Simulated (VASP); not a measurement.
Wanted: the native input for a VASP 6.6.1 run.

* Task: single point
* Functional: PBE
* Potentials or basis: VASP PAW PBE potentials, release 64 (Li_sv, Rh_pv)
* Cutoff: 750 eV
* k mesh: 18 × 18 × 8
* Occupations: gaussian, width 0.1 eV
* Spin: no spin polarisation
* Dipole correction: no
* Further INCAR settings: ALGO = Normal; EDIFF = 1e-06; NBANDS = 18

The structure of Li2Rh lies in POSCAR:

```
Li2Rh
1.0
    2.7225477166      0.0000000289      0.0000000000
   -1.3612738833      2.3577954712      0.0000000000
    0.0000000000      0.0000000000      6.8815441000
Li Rh
2 1
Direct
    0.3333333333      0.6666666667      0.3008300000
    0.6666666667      0.3333333333      0.6991700000
    0.0000000000      0.0000000000      0.0000000000
```

One way to write it, as run:

INCAR

```
PREC     = Accurate       # precision mode
ENCUT    = 750            # plane-wave cutoff, eV
EDIFF    = 1E-6           # SCF threshold, eV
ISMEAR   = 0              # smearing method
SIGMA    = 0.1            # smearing width, eV
LREAL    = F              # projectors in reciprocal space
LASPH    = T              # aspherical terms in the spheres
NELM     = 120            # most SCF steps
ALGO     = Normal         # electronic algorithm
ISIF     = 2              # what is computed and relaxed
LWAVE    = F              # write WAVECAR
LCHARG   = T              # write CHGCAR
GGA      = PE             # functional
LELF     = T              # ELF
LVHAR    = T            
NBANDS   = 18             # bands
GGA_COMPAT= F
```

KPOINTS

```
regular mesh
0
Gamma
  18 18 8
```

Potentials or basis: VASP PAW PBE potentials, release 64 (Li_sv, Rh_pv).

Launch:

```sh
$ cat potpaw_PBE.64/Li_sv/POTCAR potpaw_PBE.64/Rh_pv/POTCAR > POTCAR
$ mpirun -np 1 vasp_std > vasp.out
```

It gave:

```yaml
Pressure: -0.1 GPa
Band_gap_on_the_k_mesh: zero (an odd number of electrons rules out a gap without spin polarisation)
```

Run time: 3 min on 1 thread of Intel(R) Xeon(R) Processor (Emerald Rapids) (shared host), peak memory 0.44 GiB.
